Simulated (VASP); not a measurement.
# YN (Fm-3m) in VASP: settings compared

YN is run at these levels: revPBE, PBE; tasks: density of states, electric field gradients.

Everything below comes from runs of VASP 6.6.1. Logs are shortened: lines on timing, memory, paths and dates and some standing lists are left out, and cuts for length are marked.

### 1 The cell of the first run

Symmetry: Fm-3m, No. 225, cubic system. Conventional cell: a = 4.877 Å, b = 4.877 Å, c = 4.877 Å, α = 90.00°, β = 90.00°, γ = 90.00°. Y (site symmetry m-3m) has 6 N at 2.44 Å within 3.2 Å. Within 3.2 Å of N (site symmetry m-3m) lie 6 Y at 2.44 Å.

### 2 Density of states, revPBE

Contents of POSCAR:

```
YN
1.0
    0.0000000000      2.4385000000      2.4385000000
    2.4385000000      0.0000000000      2.4385000000
    2.4385000000      2.4385000000      0.0000000000
Y N
1 1
Direct
    0.0000000000      0.0000000000      0.0000000000
    0.5000000000      0.5000000000      0.5000000000
```

Contents of INCAR.step1:

```
SYSTEM = YN
PREC     = Accurate       ! precision mode
ENCUT    = 520            ! plane-wave cutoff, eV
EDIFF    = 1E-6           ! SCF threshold, eV
ISMEAR   = -1             ! smearing method
SIGMA    = 0.05           ! smearing width, eV
LREAL    = .FALSE.        ! projectors in reciprocal space
LASPH    = .TRUE.         ! aspherical terms in the spheres
NELM     = 120            ! most SCF steps
ALGO     = Normal         ! electronic algorithm
ISIF     = 2              ! what is computed and relaxed
LWAVE    = .FALSE.        ! write WAVECAR
LCHARG   = .TRUE.         ! write CHGCAR
LMAXMIX  = 4              ! l up to which the mixer works
GGA      = RE             ! functional
NBANDS   = 15             ! bands
GGA_COMPAT= .FALSE.      
NEDOS    = 2001           ! points of the DOS
LORBIT   = 11             ! projections on sites
```

Contents of KPOINTS.step1:

```
Automatic mesh
0
G
  5 5 5
  0 0 0
```

Contents of INCAR.step2:

```
SYSTEM = YN
PREC     = Accurate       ! precision mode
ENCUT    = 520            ! plane-wave cutoff, eV
EDIFF    = 1E-6           ! SCF threshold, eV
ISMEAR   = -5             ! smearing method
SIGMA    = 0.05           ! smearing width, eV
LREAL    = .FALSE.        ! projectors in reciprocal space
LASPH    = .TRUE.         ! aspherical terms in the spheres
NELM     = 120            ! most SCF steps
ALGO     = Normal         ! electronic algorithm
ISIF     = 2              ! what is computed and relaxed
LWAVE    = .FALSE.        ! write WAVECAR
LCHARG   = .FALSE.        ! write CHGCAR
LMAXMIX  = 4              ! l up to which the mixer works
GGA      = RE             ! functional
LORBIT   = 11             ! projections on sites
NEDOS    = 1001           ! points of the DOS
ICHARG   = 11             ! starting density
GGA_COMPAT= .FALSE.
```

Contents of KPOINTS.step2:

```
Automatic mesh
0
G
  8 8 8
  0 0 0
```

Potentials or basis: VASP PAW PBE potentials, release 64 (Y_sv, N).

Run with:

```sh
$ cat potpaw_PBE.64/Y_sv/POTCAR potpaw_PBE.64/N/POTCAR > POTCAR
$ cp INCAR.step1 INCAR
$ cp KPOINTS.step1 KPOINTS
$ mpirun -np 1 vasp_std > vasp.out
$ cp INCAR.step2 INCAR
$ cp KPOINTS.step2 KPOINTS
$ mpirun -np 1 vasp_std > vasp.out
```

OUTCAR:

```text
SYSTEM = YN
   PREC = Accurate
   ENCUT = 520
   EDIFF = 1E-6
   ISMEAR = -5
   LREAL = .FALSE.
   LASPH = .TRUE.
   NELM = 120
   ISIF = 2
   GGA = RE
   LORBIT = 11
   ICHARG = 11

 ion  position               nearest neighbor table
   1  0.000  0.000  0.000-   2 2.44   2 2.44   2 2.44   2 2.44   2 2.44   2 2.44
   2  0.500  0.500  0.500-   1 2.44   1 2.44   1 2.44   1 2.44   1 2.44   1 2.44

  LATTYP: Found a face centered cubic cell.
 ALAT       =     4.8770000000

  Lattice vectors:

 A1 = (   0.0000000000,   2.4385000000,   2.4385000000)
 A2 = (   2.4385000000,   0.0000000000,   2.4385000000)
 A3 = (   2.4385000000,   2.4385000000,   0.0000000000)

Analysis of symmetry for initial positions (statically):
=====================================================================
 Subroutine PRICEL returns:
 Original cell was already a primitive cell.

 Routine SETGRP: Setting up the symmetry group for a
 face centered cubic supercell.

 Subroutine GETGRP returns: Found 48 space group operations
 (whereof 48 operations were pure point group operations)
 out of a pool of 48 trial point group operations.

The static configuration has the point symmetry O_h .

Analysis of symmetry for dynamics (positions and initial velocities):
=====================================================================
 Subroutine PRICEL returns:
 Original cell was already a primitive cell.

 Routine SETGRP: Setting up the symmetry group for a
 face centered cubic supercell.

 Subroutine GETGRP returns: Found 48 space group operations
 (whereof 48 operations were pure point group operations)
 out of a pool of 48 trial point group operations.

The dynamic configuration has the point symmetry O_h .

 Subroutine INISYM returns: Found 48 space group operations
 (whereof 48 operations are pure point group operations),
 and found     1 'primitive' translations

----------------------------------------------------------------------------------------

                                     Primitive cell

  volume of cell :      29.0000

  direct lattice vectors                    reciprocal lattice vectors
     0.000000000  2.438500000  2.438500000    -0.205044084  0.205044084  0.205044084
     2.438500000  0.000000000  2.438500000     0.205044084 -0.205044084  0.205044084
     2.438500000  2.438500000  0.000000000     0.205044084  0.205044084 -0.205044084

  length of vectors
     3.448559772  3.448559772  3.448559772     0.355146772  0.355146772  0.355146772

  position of ions in fractional coordinates (direct lattice)
     0.000000000  0.000000000  0.000000000
     0.500000000  0.500000000  0.500000000

  ion indices of the primitive-cell ions
   primitive index   ion index
                 1           1
                 2           2

----------------------------------------------------------------------------------------

 KPOINTS: Automatic mesh

Automatic generation of k-mesh.
 Grid dimensions read from file:
 generate k-points for:    8    8    8

 Generating k-lattice:

  Cartesian coordinates                     Fractional coordinates (reciprocal lattice)
    -0.025630511  0.025630511  0.025630511     0.125000000  0.000000000  0.000000000
     0.025630511 -0.025630511  0.025630511     0.000000000  0.125000000  0.000000000
     0.025630511  0.025630511 -0.025630511     0.000000000  0.000000000  0.125000000

  Length of vectors
     0.044393347  0.044393347  0.044393347

  Shift w.r.t. Gamma in fractional coordinates (k-lattice)
     0.000000000  0.000000000  0.000000000

 TETIRR: Found     76 inequivalent tetrahedra from     3072

 Subroutine IBZKPT returns following result:
 ===========================================

 Found     29 irreducible k-points:

 Following reciprocal coordinates:
            Coordinates               Weight
  0.000000  0.000000  0.000000      1.000000
  0.125000  0.000000  0.000000      8.000000
  0.250000  0.000000  0.000000      8.000000
  0.375000  0.000000  0.000000      8.000000
  0.500000  0.000000  0.000000      4.000000
  0.125000  0.125000  0.000000      6.000000
[... 16 lines left out ...]
  0.500000  0.250000  0.125000     48.000000
 -0.375000  0.250000  0.125000     24.000000
 [... further k-points ...]
   k-points           NKPTS =     29   k-points in BZ     NKDIM =     29   number of bands    NBANDS=     12
   number of dos      NEDOS =   1001   number of ions     NIONS =      2
   total plane-waves  NPLWV =  21952
   dimension x,y,z NGX =    28 NGY =   28 NGZ =   28
   dimension x,y,z NGXF=    56 NGYF=   56 NGZF=   56
   ions per type =               1   1
   NGX,Y,Z   is equivalent  to a cutoff of  13.50, 13.50, 13.50 a.u.
   NGXF,Y,Z  is equivalent  to a cutoff of  27.00, 27.00, 27.00 a.u.
 SYSTEM =  YN
   PREC   = accura    normal or accurate (medium, high low for compatibility)
   ISTART =      0    job   : 0-new  1-cont  2-samecut
   ICHARG =     11    charge: 1-file 2-atom 10-const
   ISPIN  =      1    spin polarized calculation?
   LNONCOLLINEAR =      F non collinear calculations
   LSORBIT =      F    spin-orbit coupling
   LASPH  =      T    aspherical Exc in radial PAW
   ENCUT  =  520.0 eV  38.22 Ry    6.18 a.u.   6.41  6.41  6.41*2*pi/ulx,y,z
   NELM   =    120;   NELMIN=  2; NELMDL=  0     # of ELM steps
   EDIFF  = 0.1E-05   stopping-criterion for ELM
   LREAL  =      F    real-space projection
   EDIFFG = 0.1E-04   stopping-criterion for IOM
   NSW    =      0    number of steps for IOM
   IBRION =     -1    ionic relax: 0-MD 1-quasi-New 2-CG
   NFREE  =      0    steps in history (QN), initial steepest desc. (CG)
   ISIF   =      2    stress and relaxation
   ISYM   =      2    0-nonsym 1-usesym 2-fastsym
   POTIM  = 0.5000    time-step for ionic-motion
   TEBEG  =    0.0;   TEEND  =   0.0 temperature during run
   PSTRESS=    0.0 pullay stress
   NELECT =      16.0000    total number of electrons
   NUPDOWN=      -1.0000    fix difference up-down
   EMIN   =  10.00;   EMAX   =-10.00  energy-range for DOS
   EFERMI =   0.00;   METHOD = LEGACY
   ISMEAR =    -5;   SIGMA  =   0.05  broadening in eV -4-tet -1-fermi 0-gaus
   EFERMI_NEDOS =   21; number of points for ismear=-14 and -15
   IALGO  =     38    algorithm
   IMIX   =      4    mixing-type and parameters
     AMIX     =   0.40;   BMIX     =  1.00
     AMIX_MAG =   1.60;   BMIX_MAG =  1.00
  volume/ion in A,a.u.               =      14.50        97.85
  Fermi-wavevector in a.u.,A,eV,Ry     =   1.342710  2.537353 24.529520  1.802869
  Thomas-Fermi vector in A             =   2.470842
   LORBIT       =     11    0 simple, 1 ext, 2 COOP (PROOUT), +10 PAW based schemes
   GGA     = RE    functional components
   LHFCALC =     F    Hartree Fock is set to
   AEXX    =    0.0000 exact exchange contribution
   IVDW    =     0    specifies the selected vdW correction
   LEPSILON=     F    determine dielectric tensor
   LRPA    =     F    only Hartree local field effects (RPA)
 non-spin polarized calculation
 Fermi weights with tetrahedron method with Bloechl corrections
  energy-cutoff  :      520.00
  volume of cell :       29.00
 maximum number of plane-waves:       799
 NGX is ok and might be reduce to    28

 number of electron      16.0000002 magnetization

 Free energy of the ion-electron system (eV)
  ---------------------------------------------------
  ext. energy  EPLUGINS =         0.00000000
  ---------------------------------------------------
  free energy    TOTEN  =       -17.51462016 eV

  energy without entropy =      -17.51462016  energy(sigma->0) =      -17.51462016

 E-fermi :   4.3269     XC(G=0): -11.1807

 val. band max:        4.3155271626   @ k =   0.0000   0.0000   0.0000
 cond. band min:       4.4976955905   @ k =   0.5000   0.5000   0.0000
 fundamental gap:      0.1821684278
 Fermi energy:         4.3269193836

 k-point     1 :       0.0000    0.0000    0.0000
  band No.  band energies     occupation
      1     -36.5604      2.00000
      2     -16.1973      2.00000
      3     -16.1973      2.00000
      4     -16.1973      2.00000
      5      -8.6705      2.00000
      6       4.3155      2.00000
      7       4.3155      2.00000
      8       4.3155      2.00000
      9       7.4641      0.00000
     10       7.4641      0.00000
     11       7.4641      0.00000
     12       8.5555      0.00000

 k-point     2 :       0.1250    0.0000    0.0000
  band No.  band energies     occupation
      1     -36.5427      2.00000
      2     -16.3889      2.00000
      3     -16.2099      2.00000
      4     -16.2099      2.00000
      5      -8.4018      2.00000
      6       3.4060      2.00000
      7       3.8091      2.00000
      8       3.8091      2.00000
      9       7.5803      0.00000
     10       7.8411      0.00000
     11       7.8411      0.00000
     12       9.4131      0.00000

 k-point     3 :       0.2500    0.0000    0.0000
  band No.  band energies     occupation
      1     -36.4997      2.00000
      2     -16.8119      2.00000
      3     -16.2399      2.00000
      4     -16.2399      2.00000
      5      -7.7741      2.00000
      6       1.8753      2.00000
      7       2.9290      2.00000
      8       2.9290      2.00000
      9       8.0031      0.00000
     10       8.8093      0.00000
     11       8.8093      0.00000
     12      10.9542      0.00000
[... 286 lines left out ...]
 k-point    23 :       0.5000    0.2500    0.1250
  band No.  band energies     occupation
      1     -36.4329      2.00000
      2     -17.0638      2.00000
      3     -16.5230      2.00000
      4     -16.3434      2.00000
      5      -7.4260      2.00000
      6       1.2118      2.00000
      7       2.3970      2.00000
      8       2.8189      2.00000
      9       7.6777      0.00000
     10      10.3211      0.00000
     11      10.7206      0.00000
     12      11.5653      0.00000

 k-point    24 :      -0.3750    0.2500    0.1250
  band No.  band energies     occupation
      1     -36.4184      2.00000
      2     -17.1433      2.00000
      3     -16.5467      2.00000
      4     -16.3753      2.00000
      5      -7.3323      2.00000
      6       1.1052      2.00000
      7       2.4374      2.00000
      8       2.4454      2.00000
      9       8.8465      0.00000
     10       9.1743      0.00000
     11      11.2219      0.00000
     12      12.4412      0.00000

 [... further k-points ...]

------------------------ aborting loop because EDIFF is reached ----------------------------------------

  FORCE on cell =-STRESS in cart. coord.  units (eV):
  Direction    XX          YY          ZZ          XY          YZ          ZX
  --------------------------------------------------------------------------------------
  -------------------------------------------------------------------------------------
  Total        0.8180627      0.8180627      0.8180627      0.0000000     -0.0000000     -0.0000000
  in kB       45.1958847     45.1958847     45.1958847      0.0000000     -0.0000000     -0.0000000
  external PRESSURE =      45.1958847 kB  Pullay stress =       0.0000000 kB

 VOLUME and BASIS-vectors are now :
 -----------------------------------------------------------------------------
  energy-cutoff  :      520.00
  volume of cell :       29.00
      direct lattice vectors                 reciprocal lattice vectors
     0.000000000  2.438500000  2.438500000    -0.205044084  0.205044084  0.205044084
     2.438500000  0.000000000  2.438500000     0.205044084 -0.205044084  0.205044084
     2.438500000  2.438500000  0.000000000     0.205044084  0.205044084 -0.205044084

 POSITION                                       TOTAL-FORCE (eV/Angst)
 -----------------------------------------------------------------------------------
      0.00000      0.00000      0.00000         0.000000     -0.000000      0.000000
      2.43850      2.43850      2.43850        -0.000000      0.000000     -0.000000
 -----------------------------------------------------------------------------------
    total drift:                                0.000000      0.000000      0.000000

  FREE ENERGIE OF THE ION-ELECTRON SYSTEM (eV)
  ---------------------------------------------------
  free  energy   TOTEN  =       -17.5146201575 eV

  energy  without entropy=      -17.5146201575  energy(sigma->0) =      -17.51462016

 total charge

# of ion       s       p       d       f       tot
--------------------------------------------------
    1        2.194   6.548   1.073   0.096   9.911
    2        1.248   2.413   0.000   0.000   3.661
--------------------------------------------------
tot          3.443   8.961   1.073   0.096  13.572
```

It took 42 s on 1 thread of Intel Xeon 8259CL, shared host; peak memory 0.17 GiB.

Results:

```
Valence electrons inside the program's atomic spheres : Y 9.91; N 3.66
```

Caveat: the k points lie up to 0.45 Å⁻¹ apart; the PAW data sets were made with another functional, which shifts forces and pressure a little.

(Continued in part 2 of 2.)
